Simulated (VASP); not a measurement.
Wanted: the native input for a VASP 6.6.1 run.

| Property | Result |
| --- | --- |
| Task | single point |
| Functional | r2SCAN |
| Potentials or basis | VASP PAW PBE potentials, release 64 (I) |
| Cutoff | 520 eV |
| k mesh | 7 × 7 × 4 |
| Occupations | fermi-dirac, width 0.05 eV |
| Spin | no spin polarisation |
| Dipole correction | no |
| Further INCAR settings | ALGO = Normal; EDIFF = 1e-06; NBANDS = 14 |

I:

```xyz
2
Lattice="3.3884 0.0000 0.0000 -1.6942 2.9344 0.0000 0.0000 0.0000 8.1809" Properties=species:S:1:pos:R:3 pbc="T T T"
I     0.0000    1.9563    2.0452
I     1.6942    0.9781    6.1357
```

The input as run:

POSCAR

```
I
1.0
    3.3883720006      0.0000000000      0.0000000000
   -1.6941860003      2.9344162299      0.0000000000
    0.0000000000      0.0000000000      8.1808794661
I
2
Direct
    0.3333333333      0.6666666667      0.2500000000
    0.6666666667      0.3333333333      0.7500000000
```

INCAR.step1

```
ALGO = Normal
EDIFF = 1E-4
ENCUT = 520
GGA = PE
ISMEAR = -1
LASPH = T
LCHARG = F
LREAL = F
LWAVE = T
NBANDS = 14
NELM = 100
PREC = Accurate
SIGMA = 0.05
```

INCAR.step2

```
ALGO = Normal
EDIFF = 1E-6
ENCUT = 520
ISIF = 2
ISMEAR = -1
ISTART = 1
LASPH = T
LCHARG = T
LELF = T
LMIXTAU = T
LREAL = F
LVHAR = T
LWAVE = F
METAGGA = R2SCAN
NBANDS = 14
NELM = 100
PREC = Accurate
SIGMA = 0.05
```

KPOINTS

```
k-points
0
Gamma
  7 7 4
```

Potentials or basis: VASP PAW PBE potentials, release 64 (I).

Run with:

```bash
$ cat potpaw_PBE.64/I/POTCAR > POTCAR
$ cp INCAR.step1 INCAR
$ mpirun -np 1 vasp_std > vasp.out
$ cp INCAR.step2 INCAR
$ mpirun -np 1 vasp_std > vasp.out
```

Results of the run:

The pressure is 0.0 GPa. The band gap on the k mesh is zero (bands 7 and 8 overlap by 2.79 eV).

Caveat: the PAW data sets were made with another functional, which shifts forces and pressure a little; spin-orbit coupling is left out, which moves the levels of the heavy elements.

It took 2 min on 1 thread of Intel(R) Xeon(R) Platinum 8259CL CPU @ 2.50GHz (Skylake/Cascade Lake), with other jobs on the host, peak memory 0.22 GiB.
